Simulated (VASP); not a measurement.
# SnSe: single point with HSE06

SnSe:

```
Sn Se
1.0
     0.00000    3.36398    3.36398
     3.36398    0.00000    3.36398
     3.36398    3.36398    0.00000
Sn Se
1 1
Direct
  0.00000 0.00000 0.00000
  0.25000 0.25000 0.25000
```

| Item | Value |
| --- | --- |
| Program | VASP 6.6.1 |
| Task | single point |
| Functional | HSE06 |
| Potentials or basis | VASP PAW PBE potentials, release 64 (Sn_d, Se) |
| Cutoff | 400 eV |
| k mesh | 4 × 4 × 4 |
| Occupations | fermi-dirac, width 0.02 eV |
| Spin | no spin polarisation |

| Item | Value |
| --- | --- |
| Pressure | 0.0 GPa |
| Band gap on the k mesh | 0.31 eV (least direct gap 1.05 eV) |

Levels at points of the mesh, in eV from the valence-band top:
| k point | band 6 | band 7 | band 8 | band 9 | band 10 | band 11 | band 12 | band 13 | band 14 | band 15 |
| --- | --- | --- | --- | --- | --- | --- | --- | --- | --- | --- |
| (0.00, 0.00, 0.00) | -14.74 | -5.76 | -2.70 | -2.70 | -2.70 | 1.89 | 1.89 | 1.89 | 5.26 | 8.07 |
| (0.50, 0.00, 0.00) | -14.22 | -7.99 | -3.26 | -3.26 | -2.38 | 2.69 | 2.69 | 3.88 | 6.83 | 8.04 |
| (0.50, 0.50, 0.00) | -14.03 | -8.29 | -4.02 | -4.02 | -0.73 | 0.31 | 5.03 | 5.03 | 6.10 | 7.97 |

It took 7.7 min on 1 thread of Intel(R) Xeon(R) Processor (Emerald Rapids), with other jobs on the host, peak memory 0.29 GiB.

Caveat: the structure was generated, so it needn't be the stable form of SnSe; the PAW data sets were made with another functional, which shifts forces and pressure a little; spin-orbit coupling is left out, which moves the levels of the heavy elements. A k mesh can miss the band edges.
